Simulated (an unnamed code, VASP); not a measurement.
One calculation of HfMoC2, two programs

```
Hf Mo C
1.0
    -3.13994   -0.02399   -0.01128
     0.04155    5.44119    0.06529
     1.54451   -0.95677   -5.10888
Hf Mo C
2 2 4
Direct
  0.00303 0.98645 0.00858
  0.46674 0.49574 0.97587
  0.24241 0.74109 0.49266
  0.75990 0.25056 0.51195
  0.61890 0.88272 0.25500
  0.14914 0.38147 0.26886
  0.88683 0.62219 0.74649
  0.37305 0.13978 0.74060
```

Change from the starting cell: cell x2, atoms moved at random (sigma 0.05 Å) and cell strained at random (1.5 %), then relaxed without symmetry.

Alike in both runs: task relaxation of cell and atoms; functional PBE; k mesh 8 × 4 × 8; occupations gaussian, width 0.2 eV; no spin polarisation.

|  | VASP | unnamed code |
| --- | --- | --- |
| version | VASP 6.6.1 | unnamed code |
| potentials or method | VASP PAW PBE potentials, release 64 (Hf_pv, Mo_sv, C) | scalar-relativistic, plane waves, PAW |
| plane-wave cutoff (eV) | 600 | 420 |
| valence electrons in the cell | 64 | 96 |

```tsv
	VASP	unnamed code	unnamed code less VASP
gap on the k mesh at the Fermi level, each at its own relaxed structure (eV)	none	none	-
relaxed volume (Å³/atom)	11.33	11.35	+0.013
relaxed length of the cell vector where the two differ most in proportion (Å)	5.490	5.493	+0.0036
```

A gap of «none» marks a metal or a gap that the smearing closes. VASP's potentials hold 64 valence electrons a cell and the unnamed code's 96, so a difference there can come from the potentials and not from the codes.

Neither program's run includes spin-orbit coupling.

Run times:

- unnamed code: 9.4 min of wall time on 1 thread of an Arm Neoverse V1, started by `dft run input.yaml --threads 1 --pin off --max-ram 3072MiB --backend cpu --events-out ev --progress --plain --runs-dir out`.

Each time is that of a single run on a shared host, so it is rough. The unnamed code's time covers its whole relaxation, of 6 steps. The unnamed code was a development build.
